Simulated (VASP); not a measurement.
# Al in VASP: single point with PBE

Aim: the single point of Al with PBE.

Everything below comes from runs of VASP 6.6.1. Logs are shortened: lines on timing, memory, paths and dates and some standing lists are left out, and cuts for length are marked.

### 1 The cell of the first run

The cell holds a slab with vacuum, 4 atoms: a = 2.920 Å, b = 2.920 Å, c = 35.033 Å, α = 90.00°, β = 90.00°, γ = 120.00°.

### 2 Single point, PBE

Input file INCAR:

```
ALGO     = Normal         # electronic algorithm
DIPOL    = 0.5 0.5 0.719
EDIFF    = 1E-6           # SCF threshold, eV
ENCUT    = 400            # plane-wave cutoff, eV
GGA      = PE             # functional
GGA_COMPAT= False        
IDIPOL   = 3            
ISIF     = 2              # what is computed and relaxed
ISMEAR   = 1              # smearing method
LASPH    = True           # aspherical terms in the spheres
LCHARG   = False          # write CHGCAR
LDIPOL   = True         
LREAL    = False          # projectors in reciprocal space
LWAVE    = False          # write WAVECAR
NBANDS   = 14             # bands
NELM     = 120            # most SCF steps
NELMDL   = -8           
PREC     = Accurate       # precision mode
SIGMA    = 0.1            # smearing width, eV
```

Input file KPOINTS:

```
k-points
0
Gamma
  15 15 1
```

Input file POSCAR:

```
Al
1.0
    1.4602435423      2.5292160068      0.0000000000
   -2.9204870847      0.0000000000      0.0000000000
    0.0000000000      0.0000000000     35.0328448454
Al
4
Direct
    0.6666666667      0.3333333333      0.6202558894
    0.3333333333      0.6666666667      0.6855319056
    0.0000000000      1.0000000000      0.7519540237
    0.6666666667      0.3333333333      0.8181355405
```

Potentials or basis: VASP PAW PBE potentials, release 64 (Al).

Started as:

```
$ cat potpaw_PBE.64/Al/POTCAR > POTCAR
$ mpirun -np 1 vasp_std > vasp.out
```

OUTCAR:

```text
EDIFF = 1E-6
   ENCUT = 400
   GGA = PE
   ISIF = 2
   ISMEAR = 1
   LASPH = True
   LREAL = False
   NELM = 120
   NELMDL = -8
   PREC = Accurate

 ion  position               nearest neighbor table
   1  0.667  0.333  0.620-   2 2.84   2 2.84   2 2.84
   2  0.333  0.667  0.686-   1 2.84   1 2.84   1 2.84   3 2.87   3 2.87   3 2.87
   3  0.000  0.000  0.752-   4 2.87   4 2.87   4 2.87   2 2.87   2 2.87   2 2.87
   4  0.667  0.333  0.818-   3 2.87   3 2.87   3 2.87

  LATTYP: Found a hexagonal cell.
 ALAT       =     2.9204870847
 C/A-ratio  =    11.9955486292

  Lattice vectors:

 A1 = (   1.4602435423,   2.5292160068,   0.0000000000)
 A2 = (  -2.9204870847,   0.0000000000,   0.0000000000)
 A3 = (   0.0000000000,   0.0000000000,  35.0328448454)

Analysis of symmetry for initial positions (statically):
=====================================================================
 Subroutine PRICEL returns:
 Original cell was already a primitive cell.

 Routine SETGRP: Setting up the symmetry group for a
 hexagonal supercell.

 Subroutine GETGRP returns: Found  6 space group operations
 (whereof  6 operations were pure point group operations)
 out of a pool of 24 trial point group operations.

The static configuration has the point symmetry C_3v.

Analysis of symmetry for dynamics (positions and initial velocities):
=====================================================================
 Subroutine PRICEL returns:
 Original cell was already a primitive cell.

 Routine SETGRP: Setting up the symmetry group for a
 hexagonal supercell.

 Subroutine GETGRP returns: Found  6 space group operations
 (whereof  6 operations were pure point group operations)
 out of a pool of 24 trial point group operations.

The dynamic configuration has the point symmetry C_3v.

 Subroutine INISYM returns: Found  6 space group operations
 (whereof  6 operations are pure point group operations),
 and found     1 'primitive' translations

----------------------------------------------------------------------------------------

                                     Primitive cell

  volume of cell :     258.7716

  direct lattice vectors                    reciprocal lattice vectors
     1.460243542  2.529216007  0.000000000     0.000000000  0.395379437  0.000000000
    -2.920487085  0.000000000  0.000000000    -0.342408636  0.197689718  0.000000000
     0.000000000  0.000000000 35.032844845     0.000000000  0.000000000  0.028544642

  length of vectors
     2.920487085  2.920487085 35.032844845     0.395379437  0.395379437  0.028544642

  position of ions in fractional coordinates (direct lattice)
     0.666666667  0.333333333  0.620255889
     0.333333333  0.666666667  0.685531906
     0.000000000  0.000000000  0.751954024
     0.666666667  0.333333333  0.818135541

  ion indices of the primitive-cell ions
   primitive index   ion index
                 1           1
                 2           2
                 3           3
                 4           4

----------------------------------------------------------------------------------------

 KPOINTS: k-points

Automatic generation of k-mesh.
 Grid dimensions read from file:
 generate k-points for:   15   15    1

 Generating k-lattice:

  Cartesian coordinates                     Fractional coordinates (reciprocal lattice)
     0.000000000  0.026358629  0.000000000     0.066666667  0.000000000  0.000000000
    -0.022827242  0.013179315  0.000000000     0.000000000  0.066666667  0.000000000
     0.000000000  0.000000000  0.028544642     0.000000000  0.000000000  1.000000000

  Length of vectors
     0.026358629  0.026358629  0.028544642

  Shift w.r.t. Gamma in fractional coordinates (k-lattice)
     0.000000000  0.000000000  0.000000000

 Subroutine IBZKPT returns following result:
 ===========================================

 Found     27 irreducible k-points:

 Following reciprocal coordinates:
            Coordinates               Weight
  0.000000  0.000000  0.000000      1.000000
  0.066667  0.000000  0.000000      6.000000
  0.133333  0.000000  0.000000      6.000000
  0.200000  0.000000  0.000000      6.000000
  0.266667  0.000000  0.000000      6.000000
  0.333333  0.000000  0.000000      6.000000
[... 16 lines left out ...]
  0.333333  0.200000  0.000000     12.000000
  0.400000  0.200000  0.000000      6.000000
 [... further k-points ...]
   k-points           NKPTS =     27   k-points in BZ     NKDIM =     27   number of bands    NBANDS=     14
   number of dos      NEDOS =    301   number of ions     NIONS =      4
   total plane-waves  NPLWV =  96000
   dimension x,y,z NGX =    20 NGY =   20 NGZ =  240
   dimension x,y,z NGXF=    40 NGYF=   40 NGZF=  480
   ions per type =               4
   NGX,Y,Z   is equivalent  to a cutoff of  11.38, 11.38, 11.39 a.u.
   NGXF,Y,Z  is equivalent  to a cutoff of  22.77, 22.77, 22.78 a.u.
 SYSTEM =  unknown system
   PREC   = accura    normal or accurate (medium, high low for compatibility)
   ISTART =      0    job   : 0-new  1-cont  2-samecut
   ICHARG =      2    charge: 1-file 2-atom 10-const
   ISPIN  =      1    spin polarized calculation?
   LNONCOLLINEAR =      F non collinear calculations
   LSORBIT =      F    spin-orbit coupling
   LASPH  =      T    aspherical Exc in radial PAW
   ENCUT  =  400.0 eV  29.40 Ry    5.42 a.u.   4.76  4.76 57.13*2*pi/ulx,y,z
   NELM   =    120;   NELMIN=  2; NELMDL= -8     # of ELM steps
   EDIFF  = 0.1E-05   stopping-criterion for ELM
   LREAL  =      F    real-space projection
   EDIFFG = 0.1E-04   stopping-criterion for IOM
   NSW    =      0    number of steps for IOM
   IBRION =     -1    ionic relax: 0-MD 1-quasi-New 2-CG
   NFREE  =      0    steps in history (QN), initial steepest desc. (CG)
   ISIF   =      2    stress and relaxation
   ISYM   =      2    0-nonsym 1-usesym 2-fastsym
   POTIM  = 0.5000    time-step for ionic-motion
   TEBEG  =    0.0;   TEEND  =   0.0 temperature during run
   PSTRESS=    0.0 pullay stress
   NELECT =      12.0000    total number of electrons
   NUPDOWN=      -1.0000    fix difference up-down
   EMIN   =  10.00;   EMAX   =-10.00  energy-range for DOS
   EFERMI =   0.00;   METHOD = LEGACY
   ISMEAR =     1;   SIGMA  =   0.10  broadening in eV -4-tet -1-fermi 0-gaus
   EFERMI_NEDOS =   21; number of points for ismear=-14 and -15
   IALGO  =     38    algorithm
   IMIX   =      4    mixing-type and parameters
     AMIX     =   0.40;   BMIX     =  1.00
     AMIX_MAG =   1.60;   BMIX_MAG =  1.00
  volume/ion in A,a.u.               =      64.69       436.57
  Fermi-wavevector in a.u.,A,eV,Ry     =   0.588161  1.111464  4.706712  0.345934
  Thomas-Fermi vector in A             =   1.635317
   LORBIT       =      0    0 simple, 1 ext, 2 COOP (PROOUT), +10 PAW based schemes
   GGA     = PE    functional components
   LHFCALC =     F    Hartree Fock is set to
   AEXX    =    0.0000 exact exchange contribution
   IVDW    =     0    specifies the selected vdW correction
   LEPSILON=     F    determine dielectric tensor
   LRPA    =     F    only Hartree local field effects (RPA)
 non-spin polarized calculation
 Methfessel and Paxton  Order N= 1 SIGMA  =   0.10
  energy-cutoff  :      400.00
  volume of cell :      258.77
 maximum number of plane-waves:      4734
 NGX is ok and might be reduce to    20

 dipolmoment           0.000000      0.000000      0.001281 electrons x Angstroem

 number of electron      12.0000000 magnetization

 dipolmoment           0.000000      0.000000     -0.000539 electrons x Angstroem

 Free energy of the ion-electron system (eV)
  ---------------------------------------------------
  ext. energy  EPLUGINS =         0.00000000
  ---------------------------------------------------
  free energy    TOTEN  =       -14.14909707 eV

  energy without entropy =      -14.14602580  energy(sigma->0) =      -14.14807332

 E-fermi :  -0.8870     XC(G=0):  -3.2026

 val. band max:       -0.8869674465   @ k =   0.4000   0.2000   0.0000
 cond. band min:      -0.8835028030   @ k =   0.4667   0.0667   0.0000
 fundamental gap:      0.0034646435
 Fermi energy:        -0.8869550075

 k-point     1 :       0.0000    0.0000    0.0000
  band No.  band energies     occupation
      1     -11.4486      2.00000
      2     -10.4107      2.00000
      3      -8.7031      2.00000
      4      -6.4495      2.00000
      5      -4.0258      2.00000
      6      -1.1064      2.00811
      7       1.4207      0.00000
      8       2.6930      0.00000
      9       3.0768      0.00000
     10       3.4355      0.00000
     11       3.4677      0.00000
     12       4.3094      0.00000
     13       4.3806      0.00000
     14       5.5639      0.00000

 k-point     2 :       0.0667    0.0000    0.0000
  band No.  band energies     occupation
      1     -11.3460      2.00000
      2     -10.3086      2.00000
      3      -8.6018      2.00000
      4      -6.3483      2.00000
      5      -3.9295      2.00000
      6      -1.0104      2.07089
      7       1.5166      0.00000
      8       2.7944      0.00000
      9       3.1804      0.00000
     10       3.5369      0.00000
     11       3.5709      0.00000
     12       4.4102      0.00000
     13       4.4808      0.00000
     14       5.6625      0.00000
[... 343 lines left out ...]
      1      -6.5033      2.00000
      2      -5.4991      2.00000
      3      -3.8691      2.00000
      4      -3.5728      2.00000
      5      -2.5889      2.00000
      6      -1.5692      2.00000
      7      -0.8944      1.12579
      8      -0.6487     -0.00385
      9       0.3697     -0.00000
     10       0.8076     -0.00000
     11       1.4522      0.00000
     12       2.1510      0.00000
     13       3.5244      0.00000
     14       3.7918      0.00000

 k-point    24 :       0.4000    0.2000    0.0000
  band No.  band energies     occupation
      1      -5.1417      2.00000
      2      -5.1039      2.00000
      3      -4.1660      2.00000
      4      -4.1255      2.00000
      5      -2.6922      2.00000
      6      -2.1695      2.00000
      7      -0.8870      1.00021
      8      -0.5052     -0.00000
      9       0.1012     -0.00000
     10       0.5442     -0.00000
     11       1.8090      0.00000
     12       2.1143      0.00000
     13       2.3275      0.00000
     14       4.0593      0.00000

 [... further k-points ...]

------------------------ aborting loop because EDIFF is reached ----------------------------------------

 vacuum level on the upper side and lower side of the slab       (xc-potential included)        -0.020        -0.007

  FORCE on cell =-STRESS in cart. coord.  units (eV):
  Direction    XX          YY          ZZ          XY          YZ          ZX
  --------------------------------------------------------------------------------------
  -------------------------------------------------------------------------------------
  Total       -2.2533401     -2.2533401     -0.4176546      0.0000000      0.0000000      0.0000000
  in kB      -13.9514936    -13.9514936     -2.5858970      0.0000000      0.0000000      0.0000000
  external PRESSURE =     -10.1629614 kB  Pullay stress =       0.0000000 kB

 VOLUME and BASIS-vectors are now :
 -----------------------------------------------------------------------------
  energy-cutoff  :      400.00
  volume of cell :      258.77
      direct lattice vectors                 reciprocal lattice vectors
     1.460243542  2.529216007  0.000000000     0.000000000  0.395379437  0.000000000
    -2.920487085  0.000000000  0.000000000    -0.342408636  0.197689718  0.000000000
     0.000000000  0.000000000 35.032844845     0.000000000  0.000000000  0.028544642

 POSITION                                       TOTAL-FORCE (eV/Angst)
 -----------------------------------------------------------------------------------
      0.00000      1.68614     21.72933        -0.000000      0.000000     -0.039807
     -1.46024      0.84307     24.01613         0.000000      0.000000      0.203722
      0.00000      0.00000     26.34309        -0.000000     -0.000000     -0.113212
      0.00000      1.68614     28.66162         0.000000      0.000000     -0.050703
 -----------------------------------------------------------------------------------
    total drift:                                0.000000      0.000000      0.000007

  FREE ENERGIE OF THE ION-ELECTRON SYSTEM (eV)
  ---------------------------------------------------
  free  energy   TOTEN  =       -14.1490970726 eV

  energy  without entropy=      -14.1460258013  energy(sigma->0) =      -14.14807332

 vacuum level on the upper side and lower side of the slab         3.083         3.096
```

Wall time 2.5 min (1 thread of Intel Xeon (Emerald Rapids), shared host); peak memory 0.3 GiB.

What came out:

```
Free energy            : -14.1491 eV
Largest force          : 0.204 eV/Å
Band gap on the k mesh : zero (bands 6 and 7 overlap by 1.91 eV)
```

Forces on the atoms (eV/Å):
```
Al   0.000  0.000 -0.040
Al   0.000  0.000  0.204
Al   0.000  0.000 -0.113
Al   0.000  0.000 -0.051
```

Levels at points of the mesh, in eV from the Fermi level:
| k point | band 4 | band 5 | band 6 | band 7 | band 8 | band 9 |
| --- | --- | --- | --- | --- | --- | --- |
| (0.00, 0.00, 0.00) | -5.56 | -3.14 | -0.22 | 2.31 | 3.58 | 3.96 |
